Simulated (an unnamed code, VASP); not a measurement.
TaAs: VASP beside the unnamed code

File INCAR:

```
SYSTEM = TaAs
  PREC = Accurate
  ENCUT = 400
  EDIFF = 1E-8
  ISMEAR = 1
  SIGMA = 0.1
  LREAL = .FALSE.
  LASPH = .TRUE.
  NELM = 120
  ALGO = Normal
  ISIF = 2
  LWAVE = .FALSE.
  LCHARG = .FALSE.
  GGA = PE
  LEFG = .TRUE.
  NBANDS = 24
  GGA_COMPAT = .FALSE.
```

Contents of KPOINTS:

```
Automatic mesh
0
G
  14 14 14
  0 0 0
```

Contents of POSCAR:

```
TaAs
1.0
   -1.7218100000      1.7218100000      5.8679400000
    1.7218100000     -1.7218100000      5.8679400000
    1.7218100000      1.7218100000     -5.8679400000
Ta As
2 2
Direct
    0.4999700000      0.9999700000      0.5000000000
    0.7499700000      0.7499700000      0.0000000000
    0.0826300000      0.5826300000      0.5000000000
    0.3326300000      0.3326300000      0.0000000000
```

Input for the unnamed code:

```yaml
crystal:
  lattice:
    - [-1.72181, 1.72181, 5.86794]
    - [1.72181, -1.72181, 5.86794]
    - [1.72181, 1.72181, -5.86794]
  atoms:
    - { symbol: Ta, position: [0.49997, 0.99997, 0.5] }
    - { symbol: Ta, position: [0.74997, 0.74997, 0.0] }
    - { symbol: As, position: [0.08263, 0.58263, 0.5] }
    - { symbol: As, position: [0.33263, 0.33263, 0.0] }
basis:
  ecutwfc: 450.0
kpoints:
  mp_grid:
    grid: [14, 14, 14]
hamiltonian:
  xc: pbe
  pseudopotentials:
    kind: paw
scf:
  occupations:
    method: methfessel_paxton
    width: 0.1
output:
  write_density: true
  write_potential: true
  volumetric_format: npy
  elf: true
  efg: {}
```

Alike in both runs: task electric field gradients; functional PBE; k mesh 14 × 14 × 14; occupations methfessel-paxton of order 1, width 0.1 eV; no spin polarisation.

```csv
,VASP,unnamed code
version,VASP 6.6.1,unnamed code
potentials or method,"VASP PAW PBE potentials, release 64 (Ta_pv, As), cutoff 400 eV","plane waves, PAW"
valence electrons in the cell,32,56
```

```tsv
	VASP	unnamed code	unnamed code less VASP
size of Vzz on the site where it differs most (V/Å²)	22.0	30.3	+8.33
```

One of these differences is far larger than is usual between the two programs; its cause wasn't traced. VASP's potentials hold 32 valence electrons a cell and the unnamed code's 56, so a difference there can come from the potentials and not from the codes.

Neither program's run includes spin-orbit coupling.
